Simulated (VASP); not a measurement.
# TiTe2 (P-3m1) in VASP: electric field gradients with PBE

Aim: the electric field gradients of TiTe2 with PBE.

All numbers are computed with VASP 6.6.1; they aren't measurements. Logs are shortened: lines on timing, memory, paths and dates and some standing lists are left out, and cuts for length are marked.

## (1) The cell of the first run

The structure is trigonal, space group P-3m1 (No. 164). The conventional cell has a = 3.777 Å, b = 3.777 Å, c = 6.498 Å, α = 90.00°, β = 90.00°, γ = 120.00°. Within 3.8 Å of Ti (site symmetry -3m) lie 6 Te at 2.77 Å and 6 Ti at 3.78 Å. Te (site symmetry 3m) has 3 Ti at 2.77 Å and 9 Te at 3.78 Å within 3.8 Å.

## (2) Electric field gradients, PBE

Input file INCAR:

```
ALGO = Normal
EDIFF = 1E-8
ENCUT = 520
GGA = PE
ISIF = 2
ISMEAR = -1
LASPH = T
LCHARG = F
LEFG = T
LREAL = F
LWAVE = F
NBANDS = 19
NELM = 80
PREC = Accurate
SIGMA = 0.03
```

Input file KPOINTS:

```
k-points
0
Gamma
  13 13 7
```

Input file POSCAR:

```
TiTe2
1.0
    3.7770008876      0.0000000000      0.0000000000
   -1.8885004438      3.2709787188      0.0000000000
    0.0000000000      0.0000000000      6.4980000000
Ti Te
1 2
Direct
    0.0000000000      0.0000000000      0.0000000000
    0.6666666667      0.3333333333      0.2628000000
    0.3333333333      0.6666666667      0.7372000000
```

Potentials or basis: VASP PAW PBE potentials, release 64 (Ti_sv, Te).

Command:

```sh
$ cat potpaw_PBE.64/Ti_sv/POTCAR potpaw_PBE.64/Te/POTCAR > POTCAR
$ mpirun -np 1 vasp_std > vasp.out
```

OUTCAR:

```text
EDIFF = 1E-8
   ENCUT = 520
   GGA = PE
   ISIF = 2
   ISMEAR = -1
   LASPH = T
   LREAL = F
   NELM = 80
   PREC = Accurate

 ion  position               nearest neighbor table
   1  0.000  0.000  0.000-   2 2.77   3 2.77   2 2.77   3 2.77   2 2.77   3 2.77
   2  0.667  0.333  0.263-   1 2.77   1 2.77   1 2.77
   3  0.333  0.667  0.737-   1 2.77   1 2.77   1 2.77

  LATTYP: Found a hexagonal cell.
 ALAT       =     3.7770008876
 C/A-ratio  =     1.7204126219

  Lattice vectors:

 A1 = (   3.7770008876,   0.0000000000,   0.0000000000)
 A2 = (  -1.8885004438,   3.2709787188,   0.0000000000)
 A3 = (   0.0000000000,   0.0000000000,   6.4980000000)

Analysis of symmetry for initial positions (statically):
=====================================================================
 Subroutine PRICEL returns:
 Original cell was already a primitive cell.

 Routine SETGRP: Setting up the symmetry group for a
 hexagonal supercell.

 Subroutine GETGRP returns: Found 12 space group operations
 (whereof 12 operations were pure point group operations)
 out of a pool of 24 trial point group operations.

The static configuration has the point symmetry D_3d.

Analysis of symmetry for dynamics (positions and initial velocities):
=====================================================================
 Subroutine PRICEL returns:
 Original cell was already a primitive cell.

 Routine SETGRP: Setting up the symmetry group for a
 hexagonal supercell.

 Subroutine GETGRP returns: Found 12 space group operations
 (whereof 12 operations were pure point group operations)
 out of a pool of 24 trial point group operations.

The dynamic configuration has the point symmetry D_3d.

 Subroutine INISYM returns: Found 12 space group operations
 (whereof 12 operations are pure point group operations),
 and found     1 'primitive' translations

----------------------------------------------------------------------------------------

                                     Primitive cell

  volume of cell :      80.2795

  direct lattice vectors                    reciprocal lattice vectors
     3.777000888  0.000000000  0.000000000     0.264760330  0.152859448  0.000000000
    -1.888500444  3.270978719  0.000000000     0.000000000  0.305718895  0.000000000
     0.000000000  0.000000000  6.498000000     0.000000000  0.000000000  0.153893506

  length of vectors
     3.777000888  3.777000888  6.498000000     0.305718895  0.305718895  0.153893506

  position of ions in fractional coordinates (direct lattice)
     0.000000000  0.000000000  0.000000000
     0.666666667  0.333333333  0.262800000
     0.333333333  0.666666667  0.737200000

  ion indices of the primitive-cell ions
   primitive index   ion index
                 1           1
                 2           2
                 3           3

----------------------------------------------------------------------------------------

 KPOINTS: k-points

Automatic generation of k-mesh.
 Grid dimensions read from file:
 generate k-points for:   13   13    7

 Generating k-lattice:

  Cartesian coordinates                     Fractional coordinates (reciprocal lattice)
     0.020366179  0.011758419  0.000000000     0.076923077 -0.000000000  0.000000000
     0.000000000  0.023516838  0.000000000     0.000000000  0.076923077  0.000000000
     0.000000000  0.000000000  0.021984787     0.000000000  0.000000000  0.142857143

  Length of vectors
     0.023516838  0.023516838  0.021984787

  Shift w.r.t. Gamma in fractional coordinates (k-lattice)
     0.000000000  0.000000000  0.000000000

 Subroutine IBZKPT returns following result:
 ===========================================

 Found    126 irreducible k-points:

 Following reciprocal coordinates:
            Coordinates               Weight
  0.000000  0.000000  0.000000      1.000000
  0.076923 -0.000000  0.000000      6.000000
  0.153846  0.000000  0.000000      6.000000
  0.230769 -0.000000  0.000000      6.000000
  0.307692  0.000000  0.000000      6.000000
  0.384615  0.000000  0.000000      6.000000
[... 16 lines left out ...]
  0.076923 -0.000000  0.142857      6.000000
  0.000000  0.076923  0.142857      6.000000
 [... further k-points ...]
   k-points           NKPTS =    126   k-points in BZ     NKDIM =    126   number of bands    NBANDS=     19
   number of dos      NEDOS =    301   number of ions     NIONS =      3
   total plane-waves  NPLWV =  37632
   dimension x,y,z NGX =    28 NGY =   28 NGZ =   48
   dimension x,y,z NGXF=    56 NGYF=   56 NGZF=   96
   ions per type =               1   2
   NGX,Y,Z   is equivalent  to a cutoff of  12.32, 12.32, 12.28 a.u.
   NGXF,Y,Z  is equivalent  to a cutoff of  24.65, 24.65, 24.56 a.u.
 SYSTEM =  unknown system
   PREC   = accura    normal or accurate (medium, high low for compatibility)
   ISTART =      0    job   : 0-new  1-cont  2-samecut
   ICHARG =      2    charge: 1-file 2-atom 10-const
   ISPIN  =      1    spin polarized calculation?
   LNONCOLLINEAR =      F non collinear calculations
   LSORBIT =      F    spin-orbit coupling
   LASPH  =      T    aspherical Exc in radial PAW
   ENCUT  =  520.0 eV  38.22 Ry    6.18 a.u.   7.02  7.02 12.08*2*pi/ulx,y,z
   NELM   =     80;   NELMIN=  2; NELMDL= -5     # of ELM steps
   EDIFF  = 0.1E-07   stopping-criterion for ELM
   LREAL  =      F    real-space projection
   EDIFFG = 0.1E-06   stopping-criterion for IOM
   NSW    =      0    number of steps for IOM
   IBRION =     -1    ionic relax: 0-MD 1-quasi-New 2-CG
   NFREE  =      0    steps in history (QN), initial steepest desc. (CG)
   ISIF   =      2    stress and relaxation
   ISYM   =      2    0-nonsym 1-usesym 2-fastsym
   POTIM  = 0.5000    time-step for ionic-motion
   TEBEG  =    0.0;   TEEND  =   0.0 temperature during run
   PSTRESS=    0.0 pullay stress
   NELECT =      24.0000    total number of electrons
   NUPDOWN=      -1.0000    fix difference up-down
   EMIN   =  10.00;   EMAX   =-10.00  energy-range for DOS
   EFERMI =   0.00;   METHOD = LEGACY
   ISMEAR =    -1;   SIGMA  =   0.03  broadening in eV -4-tet -1-fermi 0-gaus
   EFERMI_NEDOS =   21; number of points for ismear=-14 and -15
   IALGO  =     38    algorithm
   IMIX   =      4    mixing-type and parameters
     AMIX     =   0.40;   BMIX     =  1.00
     AMIX_MAG =   1.60;   BMIX_MAG =  1.00
  volume/ion in A,a.u.               =      26.76       180.58
  Fermi-wavevector in a.u.,A,eV,Ry     =   1.094655  2.068597 16.303433  1.198269
  Thomas-Fermi vector in A             =   2.230963
   LORBIT       =      0    0 simple, 1 ext, 2 COOP (PROOUT), +10 PAW based schemes
   GGA     = PE    functional components
   LHFCALC =     F    Hartree Fock is set to
   AEXX    =    0.0000 exact exchange contribution
   IVDW    =     0    specifies the selected vdW correction
   LEPSILON=     F    determine dielectric tensor
   LRPA    =     F    only Hartree local field effects (RPA)
 non-spin polarized calculation
  energy-cutoff  :      520.00
  volume of cell :       80.28
 maximum number of plane-waves:      2179
   NGX = 13   NGY = 13   NGZ = 25

 number of electron      23.9999998 magnetization

 Free energy of the ion-electron system (eV)
  ---------------------------------------------------
  ext. energy  EPLUGINS =         0.00000000
  ---------------------------------------------------
  free energy    TOTEN  =       -16.20587874 eV

  energy without entropy =      -16.20203085  energy(sigma->0) =      -16.20395479

 E-fermi :   6.8464     XC(G=0):  -9.8600

 val. band max:        6.8440114759   @ k =   0.4615   0.0000   0.0000
 cond. band min:       6.8468413263   @ k =   0.0000   0.4615   0.1429
 fundamental gap:      0.0028298504
 Fermi energy:         6.8463524812

 k-point     1 :       0.0000    0.0000    0.0000
  band No.  band energies     occupation
      1     -50.6667      2.00000
      2     -26.9258      2.00000
      3     -26.9258      2.00000
      4     -26.8809      2.00000
      5      -5.5826      2.00000
      6      -4.0798      2.00000
[... 11 lines left out ...]
     18      11.9227      0.00000
     19      12.7566      0.00000
[... 485 lines left out ...]
 k-point    24 :       0.0000    0.0769    0.1429
  band No.  band energies     occupation
      1     -50.6666      2.00000
      2     -26.9282      2.00000
      3     -26.9263      2.00000
      4     -26.8804      2.00000
      5      -5.4640      2.00000
      6      -4.1485      2.00000
[... 11 lines left out ...]
     18      12.4590      0.00000
     19      13.4412      0.00000

 [... further k-points ...]

------------------------ aborting loop because EDIFF is reached ----------------------------------------

  FORCE on cell =-STRESS in cart. coord.  units (eV):
  Direction    XX          YY          ZZ          XY          YZ          ZX
  --------------------------------------------------------------------------------------
  -------------------------------------------------------------------------------------
  Total        0.2861406      0.2861406      0.8099750      0.0000000     -0.0000000      0.0000000
  in kB        5.7106504      5.7106504     16.1650743      0.0000000     -0.0000000      0.0000000
  external PRESSURE =       9.1954584 kB  Pullay stress =       0.0000000 kB

 VOLUME and BASIS-vectors are now :
 -----------------------------------------------------------------------------
  energy-cutoff  :      520.00
  volume of cell :       80.28
      direct lattice vectors                 reciprocal lattice vectors
     3.777000888  0.000000000  0.000000000     0.264760330  0.152859448  0.000000000
    -1.888500444  3.270978719  0.000000000     0.000000000  0.305718895  0.000000000
     0.000000000  0.000000000  6.498000000     0.000000000  0.000000000  0.153893506

 POSITION                                       TOTAL-FORCE (eV/Angst)
 -----------------------------------------------------------------------------------
      0.00000      0.00000      0.00000         0.000000      0.000000     -0.000000
      1.88850      1.09033      1.70767         0.000000     -0.000000      0.041500
     -0.00000      2.18065      4.79033        -0.000000      0.000000     -0.041500
 -----------------------------------------------------------------------------------
    total drift:                                0.000000     -0.000000      0.000000

  FREE ENERGIE OF THE ION-ELECTRON SYSTEM (eV)
  ---------------------------------------------------
  free  energy   TOTEN  =       -16.2058787441 eV

  energy  without entropy=      -16.2020308452  energy(sigma->0) =      -16.20395479

 Electric field gradients (V/A^2)
---------------------------------------------------------------------
 ion       V_xx      V_yy      V_zz      V_xy      V_xz      V_yz
---------------------------------------------------------------------
   1      13.835    13.837   -27.672     0.002     0.000    -0.000
   2      31.457    31.457   -62.914    -0.000     0.000    -0.000
   3      31.457    31.457   -62.914    -0.000     0.000    -0.000
---------------------------------------------------------------------

 Electric field gradients after diagonalization (V/A^2)
 (convention: |V_zz| > |V_xx| > |V_yy|)
----------------------------------------------------------------------
 ion       V_xx      V_yy      V_zz     asymmetry (V_yy - V_xx)/ V_zz
----------------------------------------------------------------------
   1      13.838    13.834   -27.672       0.000
   2      31.457    31.457   -62.914       0.000
   3      31.457    31.457   -62.914       0.000
----------------------------------------------------------------------

           NMR quadrupolar parameters

 Cq : quadrupolar parameter    Cq=e*Q*V_zz/h
 eta: asymmetry parameters     (V_yy - V_xx)/ V_zz
 Q  : nuclear electric quadrupole moment in mb (millibarn)
----------------------------------------------------------------------
 ion       Cq(MHz)       eta       Q (mb)
----------------------------------------------------------------------
   1      -0.067       0.000       1.000
   2      -0.152       0.000       1.000
   3      -0.152       0.000       1.000
----------------------------------------------------------------------
```

Wall time 1.9 min (1 thread of Intel Xeon Platinum 8488C (Sapphire Rapids), shared host); peak memory 0.32 GiB.

Results:

```
Free energy                             : -16.2059 eV
Pressure                                : 0.9 GPa
Largest force                           : 0.042 eV/Å
Band gap on the k mesh                  : zero (bands 12 and 13 overlap by 0.65 eV)
Largest electric field gradient by atom : Ti -27.7; Te -62.9 V/Å²
```

Forces in eV/Å, atoms in the order of the input:
```
Ti   0.000  0.000  0.000
Te   0.000  0.000  0.042
Te   0.000  0.000 -0.042
```

Stress tensor (GPa, compression positive):
```
0.57 0.00 0.00
0.00 0.57 0.00
0.00 0.00 1.62
```

Electric field gradients, principal values (V/Å²):
| atom | least | middle | greatest (by size) |
| --- | --- | --- | --- |
| 1 Ti | 13.834 | 13.838 | -27.672 |
| 2 Te | 31.457 | 31.457 | -62.914 |
| 3 Te | 31.457 | 31.457 | -62.914 |

Caveat: without QUAD_EFG the Cq values of the log hold for a quadrupole moment of 1 mb, not for the nuclei; spin-orbit coupling is left out, which moves the levels of the heavy elements; this functional lacks dispersion, which binds layers or chains, so the pressure and a relaxed spacing across them are unreliable.
